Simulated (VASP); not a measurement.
Set up this calculation in VASP 6.6.1, as the native input.

```yaml
Task: single point
Functional: LDA
Potentials_or_basis: VASP PAW LDA potentials, release 64 (Ba_sv)
Cutoff: 520 eV
k_mesh: 13 × 13 × 7
Occupations: fermi-dirac, width 0.05 eV
Spin: no spin polarisation
Dipole_correction: no
Further_INCAR_settings: ALGO = Normal; EDIFF = 1e-07; NBANDS = 17
```

The structure of Ba lies in POSCAR:

```
Ba
1.0
    3.4880715427      0.0000000000      0.0000000000
   -1.7440357714      3.0207585662      0.0000000000
    0.0000000000      0.0000000000      5.1565535111
Ba
2
Direct
    0.3333333333      0.6666666667      0.2500000000
    0.6666666667      0.3333333333      0.7500000000
```

This isn't the form of Ba at room conditions, which is bcc.

The input as run:

INCAR

```
SYSTEM = Ba
PREC = Accurate
ENCUT = 520
EDIFF = 1E-7
ISMEAR = -1
SIGMA = 0.05
LREAL = .False.
LASPH = .True.
NELM = 80
ALGO = Normal
ISIF = 2
LWAVE = .False.
LCHARG = .False.
GGA = CA
NBANDS = 17
```

KPOINTS

```
Automatic mesh
0
Gamma
  13 13 7
  0 0 0
```

Potentials or basis: VASP PAW LDA potentials, release 64 (Ba_sv).

Run with:

```console
$ cat potpaw_LDA.64/Ba_sv/POTCAR > POTCAR
$ mpirun -np 1 vasp_std > vasp.out
```

It gave:

The pressure is 19.4 GPa. The band gap on the k mesh is zero (bands 10 and 11 overlap by 1.05 eV).

Caveat: the cell stands under pressure; spin-orbit coupling is left out, which moves the levels of the heavy elements.

Run time: 42 s on 1 thread of Intel Xeon 8481C, with other jobs on the host, peak memory 0.2 GiB.
